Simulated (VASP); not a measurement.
Wanted: the native input for a VASP 6.6.1 run.

| Item | Value |
| --- | --- |
| Task | relaxation of cell and atoms |
| Functional | PBE |
| Potentials or basis | VASP PAW PBE potentials, release 64 (Co, Si) |
| Cutoff | 600 eV |
| k mesh | 13 × 13 × 13 |
| Occupations | methfessel-paxton, width 0.1 eV |
| Spin | no spin polarisation |
| Dipole correction | no |
| Further INCAR settings | ALGO = Normal; EDIFF = 1e-06; IBRION = 2; EDIFFG = -0.005; NSW = 80; ISIF = 3 |

The structure of CoSi2 lies in POSCAR:

```
CoSi2
1.0
    0.0000000000      2.6564198000      2.6564198000
    2.6564198000      0.0000000000      2.6564198000
    2.6564198000      2.6564198000      0.0000000000
Co Si
1 2
Direct
    0.0000000000      0.0000000000      0.0000000000
    0.7500000000      0.7500000000      0.7500000000
    0.2500000000      0.2500000000      0.2500000000
```

The input as run:

INCAR

```
PREC = Accurate
ENCUT = 600
EDIFF = 1E-6
ISMEAR = 1
SIGMA = 0.1
LREAL = F
LASPH = T
NELM = 60
ALGO = Normal
ISIF = 3
LWAVE = F
LCHARG = F
GGA = PE
IBRION = 2
NSW = 80
EDIFFG = -0.005
```

KPOINTS

```
regular mesh
0
Gamma
  13 13 13
```

Potentials or basis: VASP PAW PBE potentials, release 64 (Co, Si).

The run is started by

```sh
$ cat potpaw_PBE.64/Co/POTCAR potpaw_PBE.64/Si/POTCAR > POTCAR
$ mpirun -np 1 vasp_std > vasp.out
```

It gave:

| Property | Result |
| --- | --- |
| Relaxed volume | 12.82 Å³/atom |
| Relaxed cell | a = 3.789 Å, b = 3.789 Å, c = 3.789 Å, α = 60.00°, β = 60.00°, γ = 60.00° |
| Space group after relaxing (to 0.1 Å) | Fm-3m (No. 225) |
| Energy gained by relaxing | 4.7 meV/atom |
| Ionic steps | 7 |
| Pressure after relaxing | 0.1 GPa |
| Band gap on the k mesh | zero (an odd number of electrons rules out a gap without spin polarisation) |

Caveat: the run has no spin polarisation.

Run time: 110 s on 1 thread of AMD EPYC 9R45 96-Core Processor (Zen 5), on a shared host, peak memory 0.18 GiB.
